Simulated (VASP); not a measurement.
# Sb in VASP: single point with r2SCAN+rVV10

Aim: the single point of Sb with r2SCAN+rVV10.

All numbers are computed with VASP 6.6.1; they aren't measurements. Logs are shortened: lines on timing, memory, paths and dates and some standing lists are left out, and cuts for length are marked.

## (1) The cell of the first run

The cell holds a slab with vacuum, 2 atoms: a = 4.039 Å, b = 4.039 Å, c = 25.210 Å, α = 90.00°, β = 90.00°, γ = 120.00°.

## (2) Single point, r2SCAN+rVV10

POSCAR reads:

```
Sb
1.0
    4.0388239968      0.0000000000      0.0000000000
   -2.0194119984      3.4977241827      0.0000000000
    0.0000000000      0.0000000000     25.2100000000
Sb
2
Direct
    0.3333333333      0.6666666667      0.6385612943
    0.6666666667      0.3333333333      0.7033568809
```

INCAR.step1 reads:

```
SYSTEM = Sb
PREC = Accurate
ENCUT = 440
ISMEAR = 0
SIGMA = 0.04
LREAL = .FALSE.
LASPH = .TRUE.
NELM = 120
LDIPOL = .TRUE.
IDIPOL = 3
DIPOL = 0.5 0.5 0.671
NBANDS = 12
GGA = PE
ALGO = Normal
EDIFF = 1E-5
LWAVE = .TRUE.
LCHARG = .FALSE.
GGA_COMPAT = .FALSE.
NELMDL = -8
```

INCAR.step2 reads:

```
SYSTEM = Sb
PREC = Accurate
ENCUT = 440
EDIFF = 1E-6
ISMEAR = 0
SIGMA = 0.04
LREAL = .FALSE.
LASPH = .TRUE.
NELM = 120
ALGO = Normal
ISIF = 2
LWAVE = .FALSE.
LCHARG = .FALSE.
LDIPOL = .TRUE.
IDIPOL = 3
DIPOL = 0.5 0.5 0.671
METAGGA = R2SCAN
LMIXTAU = .TRUE.
LUSE_VDW = .TRUE.
IVDW_NL = 2
BPARAM = 11.95
CPARAM = 0.0093
NBANDS = 12
ISTART = 1
GGA_COMPAT = .FALSE.
```

KPOINTS reads:

```
Automatic mesh
0
G
  12 12 1
  0 0 0
```

Potentials or basis: VASP PAW PBE potentials, release 64 (Sb).

The run is started by

```sh
$ cat potpaw_PBE.64/Sb/POTCAR > POTCAR
$ cp INCAR.step1 INCAR
$ mpirun -np 1 vasp_std > vasp.out
$ cp INCAR.step2 INCAR
$ mpirun -np 1 vasp_std > vasp.out
```

OUTCAR:

```text
SYSTEM = Sb
   PREC = Accurate
   ENCUT = 440
   EDIFF = 1E-6
   ISMEAR = 0
   LREAL = .FALSE.
   LASPH = .TRUE.
   NELM = 120
   ISIF = 2
   METAGGA = R2SCAN
   IVDW_NL = 2
   BPARAM = 11.95
   ISTART = 1

 ion  position               nearest neighbor table
   1  0.333  0.667  0.639-   2 2.85   2 2.85   2 2.85
   2  0.667  0.333  0.703-   1 2.85   1 2.85   1 2.85

  LATTYP: Found a hexagonal cell.
 ALAT       =     4.0388239968
 C/A-ratio  =     6.2419159686

  Lattice vectors:

 A1 = (   4.0388239968,   0.0000000000,   0.0000000000)
 A2 = (  -2.0194119984,   3.4977241827,   0.0000000000)
 A3 = (   0.0000000000,   0.0000000000,  25.2100000000)

Analysis of symmetry for initial positions (statically):
=====================================================================
 Subroutine PRICEL returns:
 Original cell was already a primitive cell.

 Routine SETGRP: Setting up the symmetry group for a
 hexagonal supercell.

 Subroutine GETGRP returns: Found 12 space group operations
 (whereof  6 operations were pure point group operations)
 out of a pool of 24 trial point group operations.

The static configuration has the point symmetry C_3v.
 The point group associated with its full space group is D_3d.

Analysis of symmetry for dynamics (positions and initial velocities):
=====================================================================
 Subroutine PRICEL returns:
 Original cell was already a primitive cell.

 Routine SETGRP: Setting up the symmetry group for a
 hexagonal supercell.

 Subroutine GETGRP returns: Found 12 space group operations
 (whereof  6 operations were pure point group operations)
 out of a pool of 24 trial point group operations.

The dynamic configuration has the point symmetry C_3v.
 The point group associated with its full space group is D_3d.

 Subroutine INISYM returns: Found 12 space group operations
 (whereof  6 operations are pure point group operations),
 and found     1 'primitive' translations

----------------------------------------------------------------------------------------

                                     Primitive cell

  volume of cell :     356.1339

  direct lattice vectors                    reciprocal lattice vectors
     4.038823997  0.000000000  0.000000000     0.247596825  0.142950094  0.000000000
    -2.019411998  3.497724183  0.000000000     0.000000000  0.285900188  0.000000000
     0.000000000  0.000000000 25.210000000     0.000000000  0.000000000  0.039666799

[... 92 lines left out ...]
   ISMEAR =     0;   SIGMA  =   0.04  broadening in eV -4-tet -1-fermi 0-gaus
   EFERMI_NEDOS =   21; number of points for ismear=-14 and -15
   IALGO  =     38    algorithm
   IMIX   =      4    mixing-type and parameters
     AMIX     =   0.40;   BMIX     =  1.00
     AMIX_MAG =   1.60;   BMIX_MAG =  1.00
  volume/ion in A,a.u.               =     178.07      1201.66
  Fermi-wavevector in a.u.,A,eV,Ry     =   0.497589  0.940306  3.368726  0.247594
  Thomas-Fermi vector in A             =   1.504143
   LORBIT       =      0    0 simple, 1 ext, 2 COOP (PROOUT), +10 PAW based schemes
   METAGGA = R2SCAN    functional components
   LHFCALC =     F    Hartree Fock is set to
   AEXX    =    0.0000 exact exchange contribution
   IVDW_NL    =     2    kernel type
   BPARAM     =11.9500
   IVDW    =     0    specifies the selected vdW correction
   LEPSILON=     F    determine dielectric tensor
   LRPA    =     F    only Hartree local field effects (RPA)
 non-spin polarized calculation
 Gauss-broadening in eV      SIGMA  =   0.04
  energy-cutoff  :      440.00
  volume of cell :      356.13
 maximum number of plane-waves:      7502
 NGX is ok and might be reduce to    28

 number of electron      10.0000000 magnetization

 dipolmoment           0.000000      0.000000     -0.000002 electrons x Angstroem

 Free energy of the ion-electron system (eV)
  ---------------------------------------------------
  ext. energy  EPLUGINS =         0.00000000
  ---------------------------------------------------
  free energy    TOTEN  =       -50.69253505 eV

  energy without entropy =      -50.69253505  energy(sigma->0) =      -50.69253505

 E-fermi :  -2.8845     XC(G=0):  -2.1317

 val. band max:       -3.0506569033   @ k =   0.0000   0.0000   0.0000
 cond. band min:      -1.6230015948   @ k =   0.3333  -0.0000   0.0000
 fundamental gap:      1.4276553084
 Fermi energy:        -2.8845180294

 k-point     1 :       0.0000    0.0000    0.0000
  band No.  band energies     occupation
      1     -15.1638      2.00000
      2      -9.6159      2.00000
      3      -3.8354      2.00000
      4      -3.0507      2.00000
      5      -3.0507      2.00000
      6      -0.9421      0.00000
      7      -0.0103      0.00000
      8      -0.0103      0.00000
      9       1.6808      0.00000
     10       1.9086      0.00000
     11       2.3398      0.00000
     12       2.6402      0.00000
[... 256 lines left out ...]
 k-point    19 :       0.3333    0.3333    0.0000
  band No.  band energies     occupation
      1     -11.9754      2.00000
      2     -11.9754      2.00000
      3      -6.9851      2.00000
      4      -5.0481      2.00000
      5      -5.0481      2.00000
      6      -1.4920      0.00000
      7       0.8769      0.00000
      8       0.8769      0.00000
      9       4.0568      0.00000
     10       4.9218      0.00000
     11       4.9218      0.00000
     12       5.3280      0.00000

------------------------ aborting loop because EDIFF is reached ----------------------------------------

 vacuum level on the upper side and lower side of the slab       (xc-potential included)         0.004         0.010

  FORCE on cell =-STRESS in cart. coord.  units (eV):
  Direction    XX          YY          ZZ          XY          YZ          ZX
  --------------------------------------------------------------------------------------
  -------------------------------------------------------------------------------------
  Total        0.4656920      0.4656920      0.2105313      0.0000000      0.0000000      0.0000000
  in kB        2.0950577      2.0950577      0.9471394      0.0000000      0.0000000      0.0000000
  external PRESSURE =       1.7124183 kB  Pullay stress =       0.0000000 kB

 VOLUME and BASIS-vectors are now :
 -----------------------------------------------------------------------------
  energy-cutoff  :      440.00
  volume of cell :      356.13
      direct lattice vectors                 reciprocal lattice vectors
     4.038823997  0.000000000  0.000000000     0.247596825  0.142950094  0.000000000
    -2.019411998  3.497724183  0.000000000     0.000000000  0.285900188  0.000000000
     0.000000000  0.000000000 25.210000000     0.000000000  0.000000000  0.039666799

 POSITION                                       TOTAL-FORCE (eV/Angst)
 -----------------------------------------------------------------------------------
     -0.00000      2.33182     16.09813        -0.000000      0.000000     -0.134204
      2.01941      1.16591     17.73163         0.000000      0.000000      0.134204
 -----------------------------------------------------------------------------------
    total drift:                               -0.000001      0.000001     -0.000022

  FREE ENERGIE OF THE ION-ELECTRON SYSTEM (eV)
  ---------------------------------------------------
  free  energy   TOTEN  =       -50.6925350541 eV

  energy  without entropy=      -50.6925350541  energy(sigma->0) =      -50.69253505

 vacuum level on the upper side and lower side of the slab         1.968         1.965
```

OUTCAR.step1:

```text
SYSTEM = Sb
   PREC = Accurate
   ENCUT = 440
   ISMEAR = 0
   LREAL = .FALSE.
   LASPH = .TRUE.
   NELM = 120
   GGA = PE
[... 507 lines left out ...]
     -0.00000      2.33182     16.09813        -0.000000      0.000000     -0.393983
      2.01941      1.16591     17.73163         0.000000     -0.000000      0.393983
 -----------------------------------------------------------------------------------
    total drift:                                0.000000     -0.000000      0.000569

  FREE ENERGIE OF THE ION-ELECTRON SYSTEM (eV)
  ---------------------------------------------------
  free  energy   TOTEN  =        -8.0848083375 eV

  energy  without entropy=       -8.0848083375  energy(sigma->0) =       -8.08480834

 vacuum level on the upper side and lower side of the slab         1.933         1.931
```

It took 14 min on 1 thread of Intel Xeon 8481C, shared host; peak memory 0.9 GiB.

What came out:

- Free energy: -50.6925 eV
- Largest force: 0.134 eV/Å
- Band gap on the k mesh: 1.43 eV (least direct gap 2.11 eV)

Forces in eV/Å, atoms in the order of the input:
```
Sb   0.000  0.000 -0.134
Sb   0.000  0.000  0.134
```

Caveat: the PAW data sets were made with another functional, which shifts forces and pressure a little; spin-orbit coupling is left out, which moves the levels of the heavy elements.
